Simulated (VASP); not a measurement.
# Mg2Sn (Fm-3m) in VASP: single point with PBEsol

Aim: the single point of Mg2Sn with PBEsol.

Program: VASP 6.6.1. These are calculated values, not measurements. Logs are shortened: lines on timing, memory, paths and dates and some standing lists are left out, and cuts for length are marked.

### Step 1. The cell of the first run

It takes space group Fm-3m (No. 225, cubic). Conventional cell: a = 6.747 Å, b = 6.747 Å, c = 6.747 Å, α = 90.00°, β = 90.00°, γ = 90.00°. Mg (site symmetry -43m) has 4 Sn at 2.92 Å and 6 Mg at 3.37 Å within 3.8 Å. Sn (site symmetry m-3m) has 8 Mg at 2.92 Å within 3.8 Å.

### Step 2. Single point, PBEsol

The input, INCAR:

```
PREC = Accurate ; ENCUT = 600
EDIFF = 1E-6 ; ISMEAR = -1
SIGMA = 0.05 ; LREAL = F
LASPH = T ; NELM = 120
ALGO = Normal ; ISIF = 2
LWAVE = F ; LCHARG = F
GGA = PS ; NBANDS = 16
GGA_COMPAT = F
```

The input, KPOINTS:

```
regular mesh
0
Gamma
  8 8 8
```

The input, POSCAR:

```
Mg2Sn
1.0
    0.0000000000      3.3732939218      3.3732939218
    3.3732939218      0.0000000000      3.3732939218
    3.3732939218      3.3732939218      0.0000000000
Mg Sn
2 1
Direct
    0.2500000000      0.2500000000      0.2500000000
    0.7500000000      0.7500000000      0.7500000000
    0.0000000000      0.0000000000      0.0000000000
```

Potentials or basis: VASP PAW PBE potentials, release 64 (Mg, Sn_d).

Run with:

```console
cat potpaw_PBE.64/Mg/POTCAR potpaw_PBE.64/Sn_d/POTCAR > POTCAR
mpirun -np 1 vasp_std > vasp.out
```

OUTCAR:

```text
PREC = Accurate
   ENCUT = 600
   EDIFF = 1E-6
   ISMEAR = -1
   LREAL = F
   LASPH = T
   NELM = 120
   ISIF = 2
   GGA = PS

 ion  position               nearest neighbor table
   1  0.250  0.250  0.250-   3 2.92   3 2.92   3 2.92   3 2.92   2 3.37   2 3.37   2 3.37   2 3.37
                             2 3.37   2 3.37
   2  0.750  0.750  0.750-   3 2.92   3 2.92   3 2.92   3 2.92   1 3.37   1 3.37   1 3.37   1 3.37
                             1 3.37   1 3.37
   3  0.000  0.000  0.000-   2 2.92   2 2.92   2 2.92   1 2.92   2 2.92   1 2.92   1 2.92   1 2.92

  LATTYP: Found a face centered cubic cell.
 ALAT       =     6.7465878436

  Lattice vectors:

 A1 = (   0.0000000000,   3.3732939218,   3.3732939218)
 A2 = (   3.3732939218,   0.0000000000,   3.3732939218)
 A3 = (   3.3732939218,   3.3732939218,   0.0000000000)

Analysis of symmetry for initial positions (statically):
=====================================================================
 Subroutine PRICEL returns:
 Original cell was already a primitive cell.

 Routine SETGRP: Setting up the symmetry group for a
 face centered cubic supercell.

 Subroutine GETGRP returns: Found 48 space group operations
 (whereof 48 operations were pure point group operations)
 out of a pool of 48 trial point group operations.

The static configuration has the point symmetry O_h .

Analysis of symmetry for dynamics (positions and initial velocities):
=====================================================================
 Subroutine PRICEL returns:
 Original cell was already a primitive cell.

 Routine SETGRP: Setting up the symmetry group for a
 face centered cubic supercell.

 Subroutine GETGRP returns: Found 48 space group operations
 (whereof 48 operations were pure point group operations)
 out of a pool of 48 trial point group operations.

The dynamic configuration has the point symmetry O_h .

 Subroutine INISYM returns: Found 48 space group operations
 (whereof 48 operations are pure point group operations),
 and found     1 'primitive' translations

----------------------------------------------------------------------------------------

                                     Primitive cell

  volume of cell :      76.7702

  direct lattice vectors                    reciprocal lattice vectors
     0.000000000  3.373293922  3.373293922    -0.148223076  0.148223076  0.148223076
     3.373293922  0.000000000  3.373293922     0.148223076 -0.148223076  0.148223076
     3.373293922  3.373293922  0.000000000     0.148223076  0.148223076 -0.148223076

  length of vectors
     4.770558014  4.770558014  4.770558014     0.256729898  0.256729898  0.256729898
[... 87 lines left out ...]
   IBRION =     -1    ionic relax: 0-MD 1-quasi-New 2-CG
   NFREE  =      0    steps in history (QN), initial steepest desc. (CG)
   ISIF   =      2    stress and relaxation
   ISYM   =      2    0-nonsym 1-usesym 2-fastsym
   POTIM  = 0.5000    time-step for ionic-motion
   TEBEG  =    0.0;   TEEND  =   0.0 temperature during run
   PSTRESS=    0.0 pullay stress
   NELECT =      18.0000    total number of electrons
   NUPDOWN=      -1.0000    fix difference up-down
   EMIN   =  10.00;   EMAX   =-10.00  energy-range for DOS
   EFERMI =   0.00;   METHOD = LEGACY
   ISMEAR =    -1;   SIGMA  =   0.05  broadening in eV -4-tet -1-fermi 0-gaus
   EFERMI_NEDOS =   21; number of points for ismear=-14 and -15
   IALGO  =     38    algorithm
   IMIX   =      4    mixing-type and parameters
     AMIX     =   0.40;   BMIX     =  1.00
     AMIX_MAG =   1.60;   BMIX_MAG =  1.00
  volume/ion in A,a.u.               =      25.59       172.69
  Fermi-wavevector in a.u.,A,eV,Ry     =   1.009489  1.907657 13.865256  1.019068
  Thomas-Fermi vector in A             =   2.142420
   LORBIT       =      0    0 simple, 1 ext, 2 COOP (PROOUT), +10 PAW based schemes
   GGA     = PS    functional components
   LHFCALC =     F    Hartree Fock is set to
   AEXX    =    0.0000 exact exchange contribution
   IVDW    =     0    specifies the selected vdW correction
   LEPSILON=     F    determine dielectric tensor
   LRPA    =     F    only Hartree local field effects (RPA)
 non-spin polarized calculation
  energy-cutoff  :      600.00
  volume of cell :       76.77
 maximum number of plane-waves:      2637
 NGX is ok and might be reduce to    40

 number of electron      18.0000001 magnetization

 Free energy of the ion-electron system (eV)
  ---------------------------------------------------
  ext. energy  EPLUGINS =         0.00000000
  ---------------------------------------------------
  free energy    TOTEN  =        -8.33024729 eV

  energy without entropy =       -8.32734750  energy(sigma->0) =       -8.32879739

 E-fermi :   4.1907     XC(G=0):  -8.8838

 val. band max:        4.1099202603   @ k =   0.5000   0.5000   0.0000
 cond. band min:       4.2271134209   @ k =   0.0000   0.0000   0.0000
 fundamental gap:      0.1171931605
 Fermi energy:         4.1906918694

 k-point     1 :       0.0000    0.0000    0.0000
  band No.  band energies     occupation
      1     -16.6574      2.00000
      2     -16.6574      2.00000
      3     -16.6574      2.00000
      4     -16.6174      2.00000
      5     -16.6174      2.00000
      6      -4.9217      2.00000
[... 433 lines left out ...]
      3     -16.6523      2.00000
      4     -16.6175      2.00000
      5     -16.6161      2.00000
      6      -3.4182      2.00000
[... 8 lines left out ...]
     15      10.5445      0.00000
     16      11.6623      0.00000

 [... further k-points ...]

------------------------ aborting loop because EDIFF is reached ----------------------------------------

  FORCE on cell =-STRESS in cart. coord.  units (eV):
  Direction    XX          YY          ZZ          XY          YZ          ZX
  --------------------------------------------------------------------------------------
  -------------------------------------------------------------------------------------
  Total       -0.0535339     -0.0535339     -0.0535339      0.0000000      0.0000000      0.0000000
  in kB       -1.1172414     -1.1172414     -1.1172414      0.0000000      0.0000000      0.0000000
  external PRESSURE =      -1.1172414 kB  Pullay stress =       0.0000000 kB

 VOLUME and BASIS-vectors are now :
 -----------------------------------------------------------------------------
  energy-cutoff  :      600.00
  volume of cell :       76.77
      direct lattice vectors                 reciprocal lattice vectors
     0.000000000  3.373293922  3.373293922    -0.148223076  0.148223076  0.148223076
     3.373293922  0.000000000  3.373293922     0.148223076 -0.148223076  0.148223076
     3.373293922  3.373293922  0.000000000     0.148223076  0.148223076 -0.148223076

 POSITION                                       TOTAL-FORCE (eV/Angst)
 -----------------------------------------------------------------------------------
      1.68665      1.68665      1.68665         0.000000      0.000000      0.000000
      5.05994      5.05994      5.05994        -0.000000     -0.000000     -0.000000
      0.00000      0.00000      0.00000        -0.000000     -0.000000     -0.000000
 -----------------------------------------------------------------------------------
    total drift:                               -0.000000      0.000000     -0.000000

  FREE ENERGIE OF THE ION-ELECTRON SYSTEM (eV)
  ---------------------------------------------------
  free  energy   TOTEN  =        -8.3302472887 eV

  energy  without entropy=       -8.3273474984  energy(sigma->0) =       -8.32879739
```

stdout:

```text
POSCAR found type information on POSCAR MgSn
 POSCAR found :  2 types and       3 ions
 scaLAPACK will be used
 -----------------------------------------------------------------------------
|                                                                             |
|                                                                             |
|     You enforced a specific xc type in the INCAR file but a different       |
|     I HOPE YOU KNOW WHAT YOU ARE DOING!                                     |
|                                                                             |
 -----------------------------------------------------------------------------

 LDA part: xc-table for (Slater+PW92), standard interpolation
 POSCAR, INCAR and KPOINTS ok, starting setup
 FFT: planning ... GRIDC
 FFT: planning ... GRID_SOFT
 FFT: planning ... GRID
 WAVECAR not read
 entering main loop
```

It took 53 s on 1 thread of Oxide Virtual Turin-like, shared host; peak memory 0.22 GiB.

What came out:

```
Free energy            : -8.3302 eV
Pressure               : -0.1 GPa
Band gap on the k mesh : zero (bands 9 and 10 overlap by 0.12 eV)
```

Levels at points of the mesh, in eV from the Fermi level:
```
           k point  band 5  band 6  band 7  band 8  band 9  band 10  band 11  band 12  band 13  band 14
(0.00, 0.00, 0.00)  -20.81   -9.11    0.04    0.04    0.04     1.43     2.21     2.21     2.21     4.15
(0.50, 0.00, 0.00)  -20.81   -7.84   -4.80   -0.79   -0.79     0.73     2.26     2.26     3.94     6.96
(0.50, 0.50, 0.00)  -20.80   -7.34   -4.57   -2.08   -2.08    -0.08     0.14     7.26     7.26     7.49
```

Caveat: the PAW data sets were made with another functional, which shifts forces and pressure a little; spin-orbit coupling is left out, which moves the levels of the heavy elements.

The gap in the log of VASP goes by the Fermi energy; the results here count the filled bands.